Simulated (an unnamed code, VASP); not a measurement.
# Two plane-wave programs on AlP

```
P Al
1.0
     0.00000    2.76137    2.76137
     2.76137    0.00000    2.76137
     2.76137    2.76137    0.00000
P Al
1 1
Direct
  0.75000 0.75000 0.75000
  0.00000 0.00000 0.00000
```

Alike in both runs: task single point; functional r2SCAN; k mesh 8 × 8 × 8; occupations fermi-dirac, width 0.05 eV; no spin polarisation.

|  | VASP | unnamed code |
| --- | --- | --- |
| version | VASP 6.6.1 | unnamed code |
| potentials or method | VASP PAW PBE potentials, release 64 (P, Al) | unnamed-code PAW |
| plane-wave cutoff (eV) | 550 | 500 |
| valence electrons in the cell | 8 | 8 |

```tsv
	VASP	unnamed code	unnamed code less VASP
gap on the k mesh at the Fermi level (eV)	1.97	1.97	-0.002
least direct gap on the mesh (eV)	3.69	3.69	-0.001
pressure (GPa)	-2.4	-2.1	+0.29
```

VASP's potentials were made for PBE, not for r2SCAN.

How long it took:

- unnamed code: 2.2 s of wall time on 2 threads of an AMD EPYC 7R43 (Zen 3), started by `dft run input.yaml --threads 2 --pin off --max-ram 5632MiB --backend cpu --events-out ev --progress --plain --runs-dir out`.

Each run was timed once on a host shared with other jobs, which can slow it. A time includes anything else that the run computed. The unnamed code was a development build. These times show the scale of the cost.
